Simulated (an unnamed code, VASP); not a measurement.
**One calculation of Si2C3, two programs**

INCAR

```
SYSTEM = Si2C3
PREC = Accurate ; ENCUT = 1300
EDIFF = 1E-7 ; ISMEAR = 0
SIGMA = 0.1 ; LREAL = .False.
LASPH = .True. ; NELM = 120
ALGO = Normal ; ISIF = 3
LWAVE = .False. ; LCHARG = .False.
GGA = PE ; IBRION = 2
NSW = 90 ; EDIFFG = -0.04
GGA_COMPAT = .False. ; NELMIN = 4
```

KPOINTS

```
regular mesh
0
Gamma
  6 6 4
  0 0 0
```

POSCAR

```
Si2C3
1.0
    3.9355298400      0.0000000000      0.0000000000
   -1.9677649200      3.4082688100      0.0000000000
    0.0000000000      0.0000000000      4.8326880300
Si C
2 3
Direct
    0.6666666700      0.3333333300      0.5000000000
    0.3333333300      0.6666666700      0.0000000000
    0.0000000000      0.0000000000      0.7454000100
    0.0000000000      0.0000000000      0.2545999900
    0.6666666700      0.3333333300      0.0000000000
```

Input for the unnamed code:

```yaml
crystal:
  lattice:
    - [3.93552984, 0.0, 0.0]
    - [-1.96776492, 3.40826881, 0.0]
    - [0.0, 0.0, 4.83268803]
  atoms:
    - { symbol: Si, position: [0.66666667, 0.33333333, 0.5] }
    - { symbol: Si, position: [0.33333333, 0.66666667, 0.0] }
    - { symbol: C, position: [0.0, 0.0, 0.74540001] }
    - { symbol: C, position: [0.0, 0.0, 0.25459999] }
    - { symbol: C, position: [0.66666667, 0.33333333, 0.0] }
basis:
  ecutwfc: 420
kpoints:
  mp_grid: { grid: [6, 6, 4] }
hamiltonian:
  xc: pbe
scf:
  occupations: { method: gaussian, width: 0.1 }
  lower_state_search: "off"
output:
  forces: true
  stress: true
  eigenvalues: true
relax:
  adjacent_minimum: "off"
  f_tol: 0.04
  max_steps: 70
  cell: { stress_tol: 0.4 }
```

Change from the starting cell: species swapped into the Fe3Ge2 type (P-6m2, No. 187).

Alike in both runs: task relaxation of cell and atoms; functional PBE; k mesh 6 × 6 × 4; occupations gaussian, width 0.1 eV; no spin polarisation.

```csv
,VASP,unnamed code
version,VASP 6.6.1,unnamed code
potentials or method,"VASP PAW PBE potentials, release 64 (Si, C_h)","scalar-relativistic, plane waves, PAW"
plane-wave cutoff (eV),1300,420
valence electrons in the cell,20,20
```

VASP gave:

| Item | Value |
| --- | --- |
| gap on the k mesh at the Fermi level, each at its own relaxed structure (eV) | none |
| relaxed volume (Å³/atom) | 12.79 |
| relaxed length of the cell vector where the two differ most in proportion (Å) | 7.806 |

Question: What did the unnamed code give for the same quantities?

Answer: gap on the k mesh at the Fermi level, each at its own relaxed structure (eV): none; relaxed volume (Å³/atom): 15.00; relaxed length of the cell vector where the two differ most in proportion (Å): 9.119.

A gap of «none» marks a metal or a gap that the smearing closes. One of these differences is far larger than is usual between the two programs; its cause wasn't traced.

Time and hardware:

|  | unnamed code | VASP |
| --- | --- | --- |
| wall time | 136 s | not given |
| run on | 1 thread | 1 core |
| processor | AMD EPYC (Zen 3) | Intel Xeon 6975P-C (Granite Rapids) |
| launch command | `dft run input.yaml --threads 1 --pin off --max-ram 2560MiB --backend cpu --events-out ev --progress --plain --runs-dir out` | `mpirun -np 1 vasp_std > vasp.out` |

Each time is that of a single run on a host shared with other jobs, which can slow it. The unnamed code's time covers its whole relaxation, of 30 steps. The unnamed code was a development build. These times show the scale of the cost.
